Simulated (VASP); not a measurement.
# In (P6_3/mmc) in VASP: further runs, part 2 of 2

VASP 6.6.1. Earlier steps stand in the parts before.

### 3 Relaxation of cell and atoms, LDA, target pressure 5 GPa, at which the enthalpy is minimised

INCAR reads:

```
SYSTEM = In
PREC     = Accurate       ! precision mode
ENCUT    = 600            ! plane-wave cutoff, eV
EDIFF    = 1E-7           ! SCF threshold, eV
ISMEAR   = -1             ! smearing method
SIGMA    = 0.05           ! smearing width, eV
LREAL    = .FALSE.        ! projectors in reciprocal space
LASPH    = .TRUE.         ! aspherical terms in the spheres
NELM     = 80             ! most SCF steps
ALGO     = Normal         ! electronic algorithm
ISIF     = 3              ! what is computed and relaxed
LWAVE    = .FALSE.        ! write WAVECAR
LCHARG   = .FALSE.        ! write CHGCAR
GGA      = CA             ! functional
IBRION   = 2              ! ionic algorithm
NSW      = 60             ! ionic steps
EDIFFG   = -0.005         ! ionic threshold
PSTRESS  = 50.0
```

KPOINTS reads:

```
Automatic mesh
0
G
  14 14 8
  0 0 0
```

POSCAR reads:

```
In
1.0
    3.1932525278      0.0000000000      0.0000000000
   -1.5966262639      2.7654378098      0.0000000000
    0.0000000000      0.0000000000      5.1730690950
In
2
Direct
    0.3333333333      0.6666666667      0.2500000000
    0.6666666667      0.3333333333      0.7500000000
```

Potentials or basis: VASP PAW LDA potentials, release 64 (In_d).

Command:

```sh
$ cat potpaw_LDA.64/In_d/POTCAR > POTCAR
$ mpirun -np 1 vasp_std > vasp.out
```

OUTCAR:

```text
SYSTEM = In
   PREC = Accurate
   ENCUT = 600
   EDIFF = 1E-7
   ISMEAR = -1
   LREAL = .FALSE.
   LASPH = .TRUE.
   NELM = 80
   ISIF = 3
   GGA = CA
   IBRION = 2
   NSW = 60
   EDIFFG = -0.005
   PSTRESS = 50.0

 ion  position               nearest neighbor table
   1  0.333  0.667  0.250-   2 3.18   2 3.18   2 3.18   2 3.18   2 3.18   2 3.18
   2  0.667  0.333  0.750-   1 3.18   1 3.18   1 3.18   1 3.18   1 3.18   1 3.18

  LATTYP: Found a hexagonal cell.
 ALAT       =     3.1932525278
 C/A-ratio  =     1.6200000000

  Lattice vectors:

 A1 = (   3.1932525278,   0.0000000000,   0.0000000000)
 A2 = (  -1.5966262639,   2.7654378098,   0.0000000000)
 A3 = (   0.0000000000,   0.0000000000,   5.1730690950)

Analysis of symmetry for initial positions (statically):
=====================================================================
 Subroutine PRICEL returns:
 Original cell was already a primitive cell.

 Routine SETGRP: Setting up the symmetry group for a
 hexagonal supercell.

 Subroutine GETGRP returns: Found 24 space group operations
 (whereof 12 operations were pure point group operations)
 out of a pool of 24 trial point group operations.

The static configuration has the point symmetry D_3d.
 The point group associated with its full space group is D_6h.

Analysis of symmetry for dynamics (positions and initial velocities):
=====================================================================
 Subroutine PRICEL returns:
 Original cell was already a primitive cell.

 Routine SETGRP: Setting up the symmetry group for a
 hexagonal supercell.

 Subroutine GETGRP returns: Found 24 space group operations
 (whereof 12 operations were pure point group operations)
 out of a pool of 24 trial point group operations.

The dynamic configuration has the point symmetry D_3d.
 The point group associated with its full space group is D_6h.

 Subroutine INISYM returns: Found 24 space group operations
 (whereof 12 operations are pure point group operations),
 and found     1 'primitive' translations

----------------------------------------------------------------------------------------

                                     Primitive cell

  volume of cell :      45.6820

  direct lattice vectors                    reciprocal lattice vectors
     3.193252528  0.000000000  0.000000000     0.313160325  0.180803198  0.000000000
    -1.596626264  2.765437810  0.000000000     0.000000000  0.361606396  0.000000000
     0.000000000  0.000000000  5.173069095     0.000000000  0.000000000  0.193308843

  length of vectors
     3.193252528  3.193252528  5.173069095     0.361606396  0.361606396  0.193308843

  position of ions in fractional coordinates (direct lattice)
     0.333333333  0.666666667  0.250000000
     0.666666667  0.333333333  0.750000000

  ion indices of the primitive-cell ions
   primitive index   ion index
                 1           1
                 2           2

----------------------------------------------------------------------------------------

 KPOINTS: Automatic mesh

Automatic generation of k-mesh.
[... 55 lines left out ...]
   NGXF,Y,Z  is equivalent  to a cutoff of  29.15, 29.15, 26.99 a.u.
 SYSTEM =  In
   PREC   = accura    normal or accurate (medium, high low for compatibility)
   ISTART =      0    job   : 0-new  1-cont  2-samecut
   ICHARG =      2    charge: 1-file 2-atom 10-const
   ISPIN  =      1    spin polarized calculation?
   LNONCOLLINEAR =      F non collinear calculations
   LSORBIT =      F    spin-orbit coupling
   LASPH  =      T    aspherical Exc in radial PAW
   ENCUT  =  600.0 eV  44.10 Ry    6.64 a.u.   6.38  6.38 10.33*2*pi/ulx,y,z
   NELM   =     80;   NELMIN=  2; NELMDL= -5     # of ELM steps
   EDIFF  = 0.1E-06   stopping-criterion for ELM
   LREAL  =      F    real-space projection
   EDIFFG = -.5E-02   stopping-criterion for IOM
   NSW    =     60    number of steps for IOM
   IBRION =      2    ionic relax: 0-MD 1-quasi-New 2-CG
   NFREE  =      1    steps in history (QN), initial steepest desc. (CG)
   ISIF   =      3    stress and relaxation
   ISYM   =      2    0-nonsym 1-usesym 2-fastsym
   POTIM  = 0.5000    time-step for ionic-motion
   TEBEG  =    0.0;   TEEND  =   0.0 temperature during run
   PSTRESS=   50.0 pullay stress
   NELECT =      26.0000    total number of electrons
   NUPDOWN=      -1.0000    fix difference up-down
   EMIN   =  10.00;   EMAX   =-10.00  energy-range for DOS
   EFERMI =   0.00;   METHOD = LEGACY
   ISMEAR =    -1;   SIGMA  =   0.05  broadening in eV -4-tet -1-fermi 0-gaus
   EFERMI_NEDOS =   21; number of points for ismear=-14 and -15
   IALGO  =     38    algorithm
   IMIX   =      4    mixing-type and parameters
     AMIX     =   0.40;   BMIX     =  1.00
     AMIX_MAG =   1.60;   BMIX_MAG =  1.00
  volume/ion in A,a.u.               =      22.84       154.14
  Fermi-wavevector in a.u.,A,eV,Ry     =   1.356701  2.563793 25.043394  1.840638
  Thomas-Fermi vector in A             =   2.483682
   LORBIT       =      0    0 simple, 1 ext, 2 COOP (PROOUT), +10 PAW based schemes
   GGA     = CA    functional components
   LHFCALC =     F    Hartree Fock is set to
   AEXX    =    0.0000 exact exchange contribution
   IVDW    =     0    specifies the selected vdW correction
   LEPSILON=     F    determine dielectric tensor
   LRPA    =     F    only Hartree local field effects (RPA)
 conjugate gradient relaxation of ions
 non-spin polarized calculation
  energy-cutoff  :      600.00
  volume of cell :       45.68
 maximum number of plane-waves:      1546
 NGX is ok and might be reduce to    28

--------------------------------------- Ionic step        1  -------------------------------------------

 number of electron      26.0000003 magnetization

 Free energy of the ion-electron system (eV)
  ---------------------------------------------------
  ext. energy  EPLUGINS =         0.00000000
  ---------------------------------------------------
  free energy    TOTEN  =        -6.35578394 eV

  energy without entropy =       -6.34745243  energy(sigma->0) =       -6.35161818

------------------------ aborting loop because EDIFF is reached ----------------------------------------

  FORCE on cell =-STRESS in cart. coord.  units (eV):
  Direction    XX          YY          ZZ          XY          YZ          ZX
  --------------------------------------------------------------------------------------
  -------------------------------------------------------------------------------------
  Total        1.3582368      1.3582368      1.6318570      0.0000000     -0.0000000      0.0000000
  in kB       47.6365870     47.6365870     57.2330958      0.0000000     -0.0000000      0.0000000
  external PRESSURE =       0.8354233 kB  Pullay stress =      50.0000000 kB
[... 97 lines left out ...]
  energy  without entropy=       -6.3631916533  energy(sigma->0) =       -6.36667363

  enthalpy is  TOTEN    =        -4.9350100420 eV   P V=        1.4351455739

[... ionic steps 4 to 9 ...]

--------------------------------------- Ionic step       10  -------------------------------------------

 number of electron      26.0000002 magnetization

------------------------ aborting loop because EDIFF is reached ----------------------------------------
[... 71 lines left out ...]
--------------------------------------- Ionic step       12  -------------------------------------------

 number of electron      26.0000003 magnetization

 Free energy of the ion-electron system (eV)
  ---------------------------------------------------
  ext. energy  EPLUGINS =         0.00000000
  ---------------------------------------------------
  free energy    TOTEN  =        -6.36204040 eV

  energy without entropy =       -6.35528649  energy(sigma->0) =       -6.35866344

 E-fermi :   8.9588     XC(G=0): -11.1900

 val. band max:        8.9338878366   @ k =   0.2857   0.0714   0.0000
 cond. band min:       9.0018280549   @ k =   0.4286  -0.0000   0.2500
 fundamental gap:      0.0679402182
 Fermi energy:         8.9587507237

 k-point     1 :       0.0000    0.0000    0.0000
  band No.  band energies     occupation
      1      -5.9979      2.00000
      2      -5.8944      2.00000
      3      -5.8289      2.00000
      4      -5.8289      2.00000
      5      -5.7893      2.00000
      6      -5.7893      2.00000
[... 457 lines left out ...]
      4      -5.7742      2.00000
      5      -5.7368      2.00000
      6      -5.6651      2.00000
[... 9 lines left out ...]
     16      11.2229      0.00000
     17      12.1551      0.00000

 [... further k-points ...]

------------------------ aborting loop because EDIFF is reached ----------------------------------------

  FORCE on cell =-STRESS in cart. coord.  units (eV):
  Direction    XX          YY          ZZ          XY          YZ          ZX
  --------------------------------------------------------------------------------------
  -------------------------------------------------------------------------------------
  Total        1.4278161      1.4278161      1.4234261      0.0000000     -0.0000000     -0.0000000
  in kB       50.0755792     50.0755792     49.9216135      0.0000000     -0.0000000     -0.0000000
  external PRESSURE =       0.0242573 kB  Pullay stress =      50.0000000 kB
[... 21 lines left out ...]
  energy  without entropy=       -6.3552864923  energy(sigma->0) =       -6.35866344

  enthalpy is  TOTEN    =        -4.9363792777 eV   P V=        1.4256611180

 reached required accuracy - stopping structural energy minimisation
```

Run time: 11 min. Hardware: 1 thread of Intel Xeon Platinum 8559C (Emerald Rapids), shared host; peak memory 0.23 GiB.

Results:

* Free energy: -6.3620 eV
* Energy change on relaxing (the run minimises the enthalpy): -3.1 meV/atom
* Ionic steps: 12
* Pressure after relaxing: 5.0 GPa
* Band gap on the k mesh: zero (bands 13 and 14 overlap by 6.93 eV)

Step by step:
```
step  energy change (eV)  largest force (eV/Å)  pressure (GPa)  volume (Å³)
   1              0.0000                0.0000            5.08        45.68
   2             -0.0037                0.0000            4.94        45.76
   3             -0.0144                0.0000            4.56        45.99
   4             -0.0231                0.0000            3.89        46.41
   5             -0.0185                0.0000            4.33        46.11
   6             -0.0150                0.0000            4.52        45.98
   7             -0.0125                0.0000            4.67        45.90
   8             -0.0130                0.0000            4.64        45.91
   9             -0.0107                0.0000            4.78        45.83
  10             -0.0082                0.0000            4.92        45.75
  11             -0.0029                0.0000            5.17        45.58
  12             -0.0063                0.0000            5.00        45.68
```

Final structure:
```yaml
crystal:
  lattice:
    - [3.15185, 0.00000, 0.00000]
    - [-1.57592, 2.72958, 0.00000]
    - [0.00000, 0.00000, 5.31002]
  atoms:
    - { symbol: In, position: [0.33333, 0.66667, 0.25000] }
    - { symbol: In, position: [0.66667, 0.33333, 0.75000] }
```

Caveat: the cell is relaxed towards a set pressure, so the run minimises the enthalpy, not the energy; spin-orbit coupling is left out, which moves the levels of the heavy elements.

The gap in the log of VASP goes by the Fermi energy; the results here count the filled bands.